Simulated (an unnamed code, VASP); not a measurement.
## Two plane-wave programs on Si3Sn

```
Si Sn
1.0
     4.06107    0.00000    0.00000
     0.00000    4.06107    0.00000
     0.00000    0.00000    5.78155
Si Sn
3 1
Direct
  0.50000 0.00000 0.22451
  0.00000 0.50000 0.77549
  0.50000 0.50000 0.00000
  0.00000 0.00000 0.50000
```

Alike in both runs: task relaxation of cell and atoms; functional PBE; k mesh 10 × 10 × 6; occupations gaussian, width 0.01 eV; no spin polarisation.

|  | VASP | unnamed code |
| --- | --- | --- |
| version | VASP 6.6.1 | unnamed code |
| potentials or method | VASP PAW PBE potentials, release 64 (Si, Sn_d) | scalar-relativistic, plane waves, PAW |
| plane-wave cutoff (eV) | 600 | 420 |
| valence electrons in the cell | 26 | 26 |

The unnamed code gave:

```
gap on the k mesh at the Fermi level, each at its own relaxed structure (eV)  : 0.22
relaxed volume (Å³/atom)                                                      : 23.89
relaxed length of the cell vector where the two differ most in proportion (Å) : 5.797
```

Task: Estimate VASP's values.

Result: gap on the k mesh at the Fermi level, each at its own relaxed structure (eV): 0.22; relaxed volume (Å³/atom): 23.88; relaxed length of the cell vector where the two differ most in proportion (Å): 5.794.

Time and hardware:

- unnamed code: 122 s of wall time on 1 thread of an Intel Xeon at 2.5 GHz (Skylake/Cascade Lake), started by `dft run input.yaml --threads 1 --pin off --max-ram 2560MiB --backend cpu --events-out ev --progress --plain --runs-dir out`.

Each run was timed once on a host shared with other jobs, which can slow it. The unnamed code's time covers its whole relaxation, of 4 steps. The unnamed code was a development build. These times show the scale of the cost.
